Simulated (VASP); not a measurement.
# SnO (P4/nmm) in VASP: further runs

The runs below take SnO through single point, with PBE, r2SCAN.

Everything below comes from runs of VASP 6.6.1. Logs are shortened: lines on timing, memory, paths and dates and some standing lists are left out, and cuts for length are marked.

## (1) The cell of the first run

It takes space group P4/nmm (No. 129, tetragonal). Conventional cell: a = 3.755 Å, b = 3.755 Å, c = 4.711 Å, α = 90.00°, β = 90.00°, γ = 90.00°. Within 2.9 Å of Sn (site symmetry 4mm) lie 4 O at 2.21 Å. O (site symmetry -4m2) has 4 Sn at 2.21 Å and 4 O at 2.65 Å within 2.9 Å.

## (2) Single point, PBE (strain -1.0%)

Contents of INCAR:

```
SYSTEM = SnO
PREC = Accurate ; ENCUT = 1340
EDIFF = 1E-6 ; ISMEAR = -1
SIGMA = 0.02 ; LREAL = .False.
LASPH = .True. ; NELM = 120
ALGO = Normal ; ISIF = 2
LWAVE = .False. ; LCHARG = .True.
GGA = PE ; LELF = .True.
LVHAR = .True. ; NBANDS = 28
GGA_COMPAT = .False.
```

Contents of KPOINTS:

```
regular mesh
0
Gamma
  6 6 6
  0 0 0
```

Contents of POSCAR:

```
SnO
1.0
    3.7546621811      0.0000000000      0.0000000000
    0.0000000000      3.7546621811      0.0000000000
    0.0000000000      0.0000000000      4.7108033556
Sn O
2 2
Direct
    0.0000000000      0.5000000000      0.2456701158
    0.5000000000      0.0000000000      0.7543298842
    0.5000000000      0.5000000000      0.0000000000
    0.0000000000      0.0000000000      0.0000000000
```

Potentials or basis: VASP PAW PBE potentials, release 64 (Sn_d, O_h).

Command:

```bash
$ cat potpaw_PBE.64/Sn_d/POTCAR potpaw_PBE.64/O_h/POTCAR > POTCAR
$ mpirun -np 1 vasp_std > vasp.out
```

OUTCAR:

```text
SYSTEM = SnO
   PREC = Accurate
   ENCUT = 1340
   EDIFF = 1E-6
   ISMEAR = -1
   LREAL = .False.
   LASPH = .True.
   NELM = 120
   ISIF = 2
   GGA = PE

 ion  position               nearest neighbor table
   1  0.000  0.500  0.246-   3 2.21   4 2.21   4 2.21   3 2.21   2 3.52   2 3.52   2 3.52   2 3.52
                             2 3.58   2 3.58   2 3.58   2 3.58
   2  0.500  0.000  0.754-   3 2.21   4 2.21   3 2.21   4 2.21   1 3.52   1 3.52   1 3.52   1 3.52
                             1 3.58   1 3.58   1 3.58   1 3.58
   3  0.500  0.500  0.000-   1 2.21   2 2.21   2 2.21   1 2.21
   4  0.000  0.000  0.000-   1 2.21   2 2.21   1 2.21   2 2.21

  LATTYP: Found a simple tetragonal cell.
 ALAT       =     3.7546621811
 C/A-ratio  =     1.2546543812

  Lattice vectors:

 A1 = (   3.7546621811,   0.0000000000,   0.0000000000)
 A2 = (   0.0000000000,   3.7546621811,   0.0000000000)
 A3 = (   0.0000000000,   0.0000000000,   4.7108033556)

Analysis of symmetry for initial positions (statically):
=====================================================================
 Subroutine PRICEL returns:
 Original cell was already a primitive cell.

 Routine SETGRP: Setting up the symmetry group for a
 simple tetragonal supercell.

 Subroutine GETGRP returns: Found 16 space group operations
 (whereof  8 operations were pure point group operations)
 out of a pool of 16 trial point group operations.

The static configuration has the point symmetry D_2d.
 The point group associated with its full space group is D_4h.

Analysis of symmetry for dynamics (positions and initial velocities):
=====================================================================
 Subroutine PRICEL returns:
 Original cell was already a primitive cell.

 Routine SETGRP: Setting up the symmetry group for a
 simple tetragonal supercell.

 Subroutine GETGRP returns: Found 16 space group operations
 (whereof  8 operations were pure point group operations)
 out of a pool of 16 trial point group operations.

The dynamic configuration has the point symmetry D_2d.
 The point group associated with its full space group is D_4h.

 Subroutine INISYM returns: Found 16 space group operations
 (whereof  8 operations are pure point group operations),
 and found     1 'primitive' translations

----------------------------------------------------------------------------------------

                                     Primitive cell

  volume of cell :      66.4105
[... 85 lines left out ...]
   ISTART =      0    job   : 0-new  1-cont  2-samecut
   ICHARG =      2    charge: 1-file 2-atom 10-const
   ISPIN  =      1    spin polarized calculation?
   LNONCOLLINEAR =      F non collinear calculations
   LSORBIT =      F    spin-orbit coupling
   LASPH  =      T    aspherical Exc in radial PAW
   ENCUT  = 1340.0 eV  98.49 Ry    9.92 a.u.  11.21 11.21 14.06*2*pi/ulx,y,z
   NELM   =    120;   NELMIN=  2; NELMDL= -5     # of ELM steps
   EDIFF  = 0.1E-05   stopping-criterion for ELM
   LREAL  =      F    real-space projection
[... 7 lines left out ...]
   TEBEG  =    0.0;   TEEND  =   0.0 temperature during run
   PSTRESS=    0.0 pullay stress
   NELECT =      40.0000    total number of electrons
   NUPDOWN=      -1.0000    fix difference up-down
   EMIN   =  10.00;   EMAX   =-10.00  energy-range for DOS
   EFERMI =   0.00;   METHOD = LEGACY
   ISMEAR =    -1;   SIGMA  =   0.02  broadening in eV -4-tet -1-fermi 0-gaus
   EFERMI_NEDOS =   21; number of points for ismear=-14 and -15
   IALGO  =     38    algorithm
   IMIX   =      4    mixing-type and parameters
     AMIX     =   0.40;   BMIX     =  1.00
     AMIX_MAG =   1.60;   BMIX_MAG =  1.00
  volume/ion in A,a.u.               =      16.60       112.04
  Fermi-wavevector in a.u.,A,eV,Ry     =   1.382556  2.612651 26.006990  1.911460
  Thomas-Fermi vector in A             =   2.507236
   LORBIT       =      0    0 simple, 1 ext, 2 COOP (PROOUT), +10 PAW based schemes
   GGA     = PE    functional components
   LHFCALC =     F    Hartree Fock is set to
   AEXX    =    0.0000 exact exchange contribution
   IVDW    =     0    specifies the selected vdW correction
   LEPSILON=     F    determine dielectric tensor
   LRPA    =     F    only Hartree local field effects (RPA)
 non-spin polarized calculation
  energy-cutoff  :     1340.00
  volume of cell :       66.41
 maximum number of plane-waves:      7420
 NGX is ok and might be reduce to    48

 number of electron      39.9999999 magnetization

 Free energy of the ion-electron system (eV)
  ---------------------------------------------------
  ext. energy  EPLUGINS =         0.00000000
  ---------------------------------------------------
  free energy    TOTEN  =       -22.59595243 eV

  energy without entropy =      -22.59552141  energy(sigma->0) =      -22.59573692

 E-fermi :   8.1128     XC(G=0): -10.5589

 val. band max:        8.0906475601   @ k =   0.1667   0.0000   0.0000
 cond. band min:       8.2304201068   @ k =   0.0000   0.0000   0.0000
 fundamental gap:      0.1397725466
 Fermi energy:         8.1127844338

 k-point     1 :       0.0000    0.0000    0.0000
  band No.  band energies     occupation
      1     -14.0734      2.00000
      2     -13.5913      2.00000
      3     -13.5913      2.00000
      4     -13.5847      2.00000
      5     -13.5359      2.00000
      6     -13.5324      2.00000
[... 733 lines left out ...]
     27      17.2790      0.00000
     28      17.2790      0.00000

 [... further k-points ...]

------------------------ aborting loop because EDIFF is reached ----------------------------------------

  FORCE on cell =-STRESS in cart. coord.  units (eV):
  Direction    XX          YY          ZZ          XY          YZ          ZX
  --------------------------------------------------------------------------------------
  -------------------------------------------------------------------------------------
  Total        3.4249382      3.4249382      2.4973963      0.0000000     -0.0000000      0.0000000
  in kB       82.6278809     82.6278809     60.2505933      0.0000000     -0.0000000      0.0000000
  external PRESSURE =      75.1687850 kB  Pullay stress =       0.0000000 kB

 VOLUME and BASIS-vectors are now :
 -----------------------------------------------------------------------------
  energy-cutoff  :     1340.00
  volume of cell :       66.41
      direct lattice vectors                 reciprocal lattice vectors
     3.754662181  0.000000000  0.000000000     0.266335545  0.000000000  0.000000000
     0.000000000  3.754662181  0.000000000     0.000000000  0.266335545  0.000000000
     0.000000000  0.000000000  4.710803356     0.000000000  0.000000000  0.212278018

 POSITION                                       TOTAL-FORCE (eV/Angst)
 -----------------------------------------------------------------------------------
      0.00000      1.87733      1.15730        -0.000000      0.000000      0.572924
      1.87733      0.00000      3.55350         0.000000     -0.000000     -0.572924
      1.87733      1.87733      0.00000         0.000000     -0.000000      0.000000
      0.00000      0.00000      0.00000        -0.000000     -0.000000      0.000000
 -----------------------------------------------------------------------------------
    total drift:                                0.000000      0.000000      0.000000

  FREE ENERGIE OF THE ION-ELECTRON SYSTEM (eV)
  ---------------------------------------------------
  free  energy   TOTEN  =       -22.5959524308 eV

  energy  without entropy=      -22.5955214051  energy(sigma->0) =      -22.59573692
```

stdout:

```text
POSCAR found type information on POSCAR SnO
 POSCAR found :  2 types and       4 ions
 scaLAPACK will be used
 LDA part: xc-table for (Slater+PW92), standard interpolation
 POSCAR, INCAR and KPOINTS ok, starting setup
 FFT: planning ... GRIDC
 FFT: planning ... GRID_SOFT
 FFT: planning ... GRID
 WAVECAR not read
 entering main loop
```

Wall time 4.1 min (1 thread of Intel Xeon Platinum 8259CL at 2.50GHz (Skylake/Cascade Lake), shared host); peak memory 0.5 GiB.

Results:

| Property | Result |
| --- | --- |
| Free energy | -22.5960 eV |
| Pressure | 7.5 GPa |
| Largest force | 0.573 eV/Å |
| Band gap on the k mesh | zero (bands 20 and 21 overlap by 0.34 eV) |

Forces on the atoms (eV/Å):
```
Sn   0.000  0.000  0.573
Sn   0.000  0.000 -0.573
O    0.000  0.000  0.000
O    0.000  0.000  0.000
```

Stress tensor (GPa, compression positive):
```
8.26 0.00 0.00
0.00 8.26 0.00
0.00 0.00 6.03
```

Caveat: the cell differs from its parent crystal (strain -1.0%); the cell stands under pressure; semilocal functionals underestimate gaps, and a narrow one can read as zero; spin-orbit coupling is left out, which moves the levels of the heavy elements.

## (3) Single point, r2SCAN, non-collinear spin, zero start, spin-orbit coupling (strain +3.0%)

Contents of POSCAR:

```
SnO
1.0
    3.9063657035      0.0000000000      0.0000000000
    0.0000000000      3.9063657035      0.0000000000
    0.0000000000      0.0000000000      4.9011388447
Sn O
2 2
Direct
    0.0000000000      0.5000000000      0.2276951277
    0.5000000000      0.0000000000      0.7723048723
    0.5000000000      0.5000000000      0.0000000000
    0.0000000000      0.0000000000      0.0000000000
```

Contents of INCAR.step1:

```
SYSTEM = SnO
PREC = Accurate ; ENCUT = 660
ISMEAR = -1 ; SIGMA = 0.02
LREAL = .False. ; LASPH = .True.
NELM = 200 ; MAGMOM = 0 0 0 0 0 0 0 0 0 0 0 0
LSORBIT = .True. ; GGA_COMPAT = .False.
NBANDS = 54 ; GGA = PE
ALGO = Normal ; EDIFF = 1E-5
LWAVE = .True. ; LCHARG = .False.
KPAR = 4
```

Contents of INCAR.step2:

```
SYSTEM = SnO
PREC = Accurate ; ENCUT = 660
EDIFF = 1E-6 ; ISMEAR = -1
SIGMA = 0.02 ; LREAL = .False.
LASPH = .True. ; NELM = 200
ALGO = Normal ; ISIF = 2
LWAVE = .False. ; LCHARG = .True.
MAGMOM = 0 0 0 0 0 0 0 0 0 0 0 0 ; LORBIT = 11
LSORBIT = .True. ; GGA_COMPAT = .False.
LORBMOM = .True. ; METAGGA = R2SCAN
LMIXTAU = .True. ; LVHAR = .True.
NBANDS = 54 ; ISTART = 1
KPAR = 4
```

Contents of KPOINTS:

```
Automatic mesh
0
Gamma
  6 6 6
  0 0 0
```

Potentials or basis: VASP PAW PBE potentials, release 64 (Sn_d, O).

Command:

```bash
$ cat potpaw_PBE.64/Sn_d/POTCAR potpaw_PBE.64/O/POTCAR > POTCAR
$ cp INCAR.step1 INCAR
$ mpirun -np 4 vasp_ncl > vasp.out
$ cp INCAR.step2 INCAR
$ mpirun -np 4 vasp_ncl > vasp.out
```

OUTCAR:

```text
SYSTEM = SnO
   PREC = Accurate
   ENCUT = 660
   EDIFF = 1E-6
   ISMEAR = -1
   LREAL = .False.
   LASPH = .True.
   NELM = 200
   ISIF = 2
   LORBIT = 11
   LSORBIT = .True.
   METAGGA = R2SCAN
   ISTART = 1

 ion  position               nearest neighbor table
   1  0.000  0.500  0.228-   3 2.25   4 2.25   4 2.25   3 2.25   2 3.55   2 3.55   2 3.55   2 3.55

   2  0.500  0.000  0.772-   3 2.25   4 2.25   3 2.25   4 2.25   1 3.55   1 3.55   1 3.55   1 3.55

   3  0.500  0.500  0.000-   1 2.25   2 2.25   2 2.25   1 2.25
   4  0.000  0.000  0.000-   1 2.25   2 2.25   1 2.25   2 2.25

  LATTYP: Found a simple tetragonal cell.
 ALAT       =     3.9063657035
 C/A-ratio  =     1.2546543813

  Lattice vectors:

 A1 = (   3.9063657035,   0.0000000000,   0.0000000000)
 A2 = (   0.0000000000,   3.9063657035,   0.0000000000)
 A3 = (   0.0000000000,   0.0000000000,   4.9011388447)

Analysis of symmetry for initial positions (statically):
=====================================================================
 Subroutine PRICEL returns:
 Original cell was already a primitive cell.

 Routine SETGRP: Setting up the symmetry group for a
 simple tetragonal supercell.

 Subroutine GETGRP returns: Found 16 space group operations
 (whereof  8 operations were pure point group operations)
 out of a pool of 16 trial point group operations.

The static configuration has the point symmetry D_2d.
 The point group associated with its full space group is D_4h.

Analysis of symmetry for dynamics (positions and initial velocities):
=====================================================================
 Subroutine PRICEL returns:
 Original cell was already a primitive cell.

 Routine SETGRP: Setting up the symmetry group for a
 simple tetragonal supercell.

 Subroutine GETGRP returns: Found 16 space group operations
 (whereof  8 operations were pure point group operations)
 out of a pool of 16 trial point group operations.

The dynamic configuration has the point symmetry D_2d.
 The point group associated with its full space group is D_4h.

[... 1546 lines left out ...]
  1        -0.000  -0.000  -0.000
  2        -0.000   0.000  -0.000
  3         0.000   0.000   0.000
  4         0.000   0.000   0.000
 ----------------------------------------
           -0.000   0.000  -0.000

 orbital moment (z)

 # of ion     p       d       tot
 ----------------------------------------
  1         0.000  -0.000  -0.000
  2         0.000   0.000   0.000
  3         0.000   0.000   0.000
  4         0.000   0.000   0.000
 ----------------------------------------
            0.000   0.000   0.000

 Spin-Orbit-Coupling matrix elements

 Ion:    1  E_soc:     -0.0713701
 l=   1
     0.0000000    -0.0067073    -0.0047858
    -0.0067073     0.0000000    -0.0067073
    -0.0047858    -0.0067073     0.0000000
 l=   2
     0.0000000    -0.0011743     0.0000000    -0.0011743    -0.0045947
    -0.0011743     0.0000000    -0.0035544    -0.0011455    -0.0011435
     0.0000000    -0.0035544     0.0000000    -0.0035544     0.0000000
    -0.0011743    -0.0011455    -0.0035544     0.0000000    -0.0011435
    -0.0045947    -0.0011435     0.0000000    -0.0011435     0.0000000
 l=   3
     0.0000000     0.0000000     0.0000000     0.0000000     0.0000000     0.0000000     0.0000000
     0.0000000     0.0000000     0.0000000     0.0000000     0.0000000     0.0000000     0.0000000
     0.0000000     0.0000000     0.0000000     0.0000000     0.0000000     0.0000000     0.0000000
     0.0000000     0.0000000     0.0000000     0.0000000     0.0000000     0.0000000     0.0000000
[... 49 lines left out ...]
 l=   2
     0.0000000     0.0000000     0.0000000     0.0000000     0.0000000
     0.0000000     0.0000000     0.0000000     0.0000000     0.0000000
     0.0000000     0.0000000     0.0000000     0.0000000     0.0000000
     0.0000000     0.0000000     0.0000000     0.0000000     0.0000000
     0.0000000     0.0000000     0.0000000     0.0000000     0.0000000
 l=   3
     0.0000000     0.0000000     0.0000000     0.0000000     0.0000000     0.0000000     0.0000000
     0.0000000     0.0000000     0.0000000     0.0000000     0.0000000     0.0000000     0.0000000
     0.0000000     0.0000000     0.0000000     0.0000000     0.0000000     0.0000000     0.0000000
     0.0000000     0.0000000     0.0000000     0.0000000     0.0000000     0.0000000     0.0000000
     0.0000000     0.0000000     0.0000000     0.0000000     0.0000000     0.0000000     0.0000000
     0.0000000     0.0000000     0.0000000     0.0000000     0.0000000     0.0000000     0.0000000
     0.0000000     0.0000000     0.0000000     0.0000000     0.0000000     0.0000000     0.0000000

 total charge

# of ion       s       p       d       tot
------------------------------------------
    1        1.235   0.773  10.063  12.072
    2        1.235   0.773  10.063  12.072
    3        1.573   3.453   0.000   5.027
    4        1.573   3.453   0.000   5.027
--------------------------------------------------
tot          5.618   8.453  20.126  34.196

 magnetization (x)

# of ion       s       p       d       tot
------------------------------------------
    1        0.000   0.000  -0.000  -0.000
    2       -0.000   0.000  -0.000  -0.000
    3        0.000  -0.000   0.000  -0.000
    4        0.000   0.000   0.000   0.000
--------------------------------------------------
tot         -0.000   0.000  -0.000  -0.000

 magnetization (y)

# of ion       s       p       d       tot
------------------------------------------
    1        0.000   0.000  -0.000  -0.000
    2        0.000   0.000   0.000   0.000
    3        0.000   0.000   0.000   0.000
    4        0.000  -0.000   0.000  -0.000
--------------------------------------------------
tot          0.000   0.000  -0.000   0.000

 magnetization (z)

# of ion       s       p       d       tot
------------------------------------------
    1        0.000   0.000   0.000   0.000
    2        0.000   0.000   0.000   0.000
    3        0.000   0.000   0.000   0.000
    4        0.000   0.000   0.000   0.000
--------------------------------------------------
tot          0.000   0.000   0.000   0.000
```

Run time: 8.4 min. Hardware: 4 MPI ranks of Intel Xeon Platinum 8488C (Sapphire Rapids), shared host; peak memory 0.72 GiB.

What came out:

| Item | Value |
| --- | --- |
| Free energy | -66.9446 eV |
| Pressure | -2.7 GPa |
| Largest force | 0.115 eV/Å |
| Net moment | 0.00 μB per cell |
| Valence electrons inside the program's atomic spheres | Sn 12.07; O 5.03 |

Forces in eV/Å, atoms in the order of the input:
```
Sn   0.000  0.000  0.115
Sn   0.000  0.000 -0.115
O    0.000  0.000  0.000
O    0.000  0.000  0.000
```

Stress tensor (GPa, compression positive):
```
-3.99  0.00  0.00
 0.00 -3.99  0.00
 0.00  0.00 -0.04
```

Moments on the atoms (μB; x, y, z):
```
Sn  0.00 0.00 0.00
Sn  0.00 0.00 0.00
O   0.00 0.00 0.00
O   0.00 0.00 0.00
```

Caveat: the cell differs from its parent crystal (strain +3.0%); the PAW data sets were made with another functional, which shifts forces and pressure a little.

The gap in the log of VASP goes by the Fermi energy; the results here count the filled bands.